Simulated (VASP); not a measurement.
## Zr: electric field gradients with PBEsol

Zr:

```
Zr
1.0
     3.23200    0.00000    0.00000
    -1.61600    2.79899    0.00000
     0.00000    0.00000    5.30141
Zr
2
Cartesian
  0.0000 1.8660 1.3254
  1.6160 0.9330 3.9761
```

This cell differs from its parent crystal: zz strain of +3 %.

```yaml
Program: VASP 6.6.1
Task: electric field gradients
Functional: PBEsol
Potentials_or_basis: VASP PAW PBE potentials, release 64 (Zr_sv)
Cutoff: 400 eV
k_mesh: 13 × 13 × 7
Occupations: fermi-dirac, width 0.08 eV
Spin: no spin polarisation
Dipole_correction: no
Further_INCAR_settings: ALGO = Normal; EDIFF = 1e-08; NBANDS = 19
```

The pressure is -6.0 GPa. The band gap on the k mesh is zero (bands 12 and 13 overlap by 1.08 eV) and the largest electric field gradient by atom is Zr +24.0 V/Å².

Stress tensor (GPa, compression positive):
```
-5.35  0.00  0.00
 0.00 -5.35  0.00
 0.00  0.00 -7.27
```

Levels at points of the mesh, in eV from the Fermi level:
```
           k point  band 10  band 11  band 12  band 13  band 14  band 15
(0.00, 0.00, 0.00)    -2.96     0.79     0.88     0.93     0.93     1.53
```

Electric field gradients, principal values (V/Å²):
```tsv
atom	least	middle	greatest (by size)
1 Zr	-11.982	-11.983	23.965
2 Zr	-11.982	-11.983	23.965
```

Wall time 65 s on 1 thread of Intel(R) Xeon(R) Processor (Emerald Rapids), with other jobs on the host, peak memory 0.18 GiB.

Caveat: the cell differs from its parent crystal (zz strain of +3 %); the cell stands under tension; without QUAD_EFG the Cq values of the log hold for a quadrupole moment of 1 mb, not for the nuclei; the PAW data sets were made with another functional, which shifts forces and pressure a little.
